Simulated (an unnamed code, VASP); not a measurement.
One calculation of LiRh, two programs

Contents of INCAR:

```
SYSTEM = LiRh
ALGO = Normal ; EDIFF = 1E-6
ENCUT = 750 ; GGA = PS
GGA_COMPAT = .False. ; ISIF = 2
ISMEAR = -1 ; LASPH = .True.
LCHARG = .False. ; LREAL = .False.
LWAVE = .False. ; NBANDS = 16
NELM = 120 ; PREC = Accurate
SIGMA = 0.05
```

KPOINTS

```
k-points
0
Gamma
  11 11 6
  0 0 0
```

POSCAR

```
LiRh
1.0
    2.6523000000      0.0000000000      0.0000000000
   -1.3261500000      2.2969591785      0.0000000000
    0.0000000000      0.0000000000      4.3266040000
Li Rh
1 1
Direct
    0.0000000000      0.0000000000      0.5000000000
    0.6666666667      0.3333333333      0.0000000000
```

Input for the unnamed code:

```yaml
crystal:
  lattice:
    a: 2.6523
    b: 2.6523
    c: 4.326604
    alpha: 90.0
    beta: 90.0
    gamma: 120.0
  space_group: 187
  atoms:
    - { symbol: Li, position: [0.0, 0.0, 0.5] }
    - { symbol: Rh, position: [0.6666666666666666, 0.3333333333333333, 0.0] }
basis:
  ecutwfc: 421.77648681281397
kpoints:
  mp_grid:
    grid: [11, 11, 6]
hamiltonian:
  xc: pbesol
scf:
  occupations:
    method: fermi_dirac
    width: 0.05
output:
  write_potential: true
  xc_energy_on_converged_density: [revpbe, rpbe, blyp]
  forces: true
  stress: true
```

Alike in both runs: task single point; functional PBEsol; k mesh 11 × 11 × 6; occupations fermi-dirac, width 0.05 eV; no spin polarisation.

|  | VASP | unnamed code |
| --- | --- | --- |
| version | VASP 6.6.1 | unnamed code |
| potentials or method | VASP PAW PBE potentials, release 64 (Li_sv, Rh_pv), cutoff 750 eV | plane waves, PAW |
| valence electrons in the cell | 18 | 20 |

The unnamed code gave:

| Property | Result |
| --- | --- |
| gap on the k mesh at the Fermi level (eV) | none |
| pressure (GPa) | -2.8 |
| traceless stress, the component that is largest in VASP (GPa) | 2.13 |

Which values does VASP return?

gap on the k mesh at the Fermi level (eV): none; pressure (GPa): -2.8; traceless stress, the component that is largest in VASP (GPa): 2.21.

VASP's potentials were made for PBE, not for PBEsol. A gap of «none» marks a metal or a gap that the smearing closes. VASP's potentials hold 18 valence electrons a cell and the unnamed code's 20, so a difference there can come from the potentials and not from the codes.
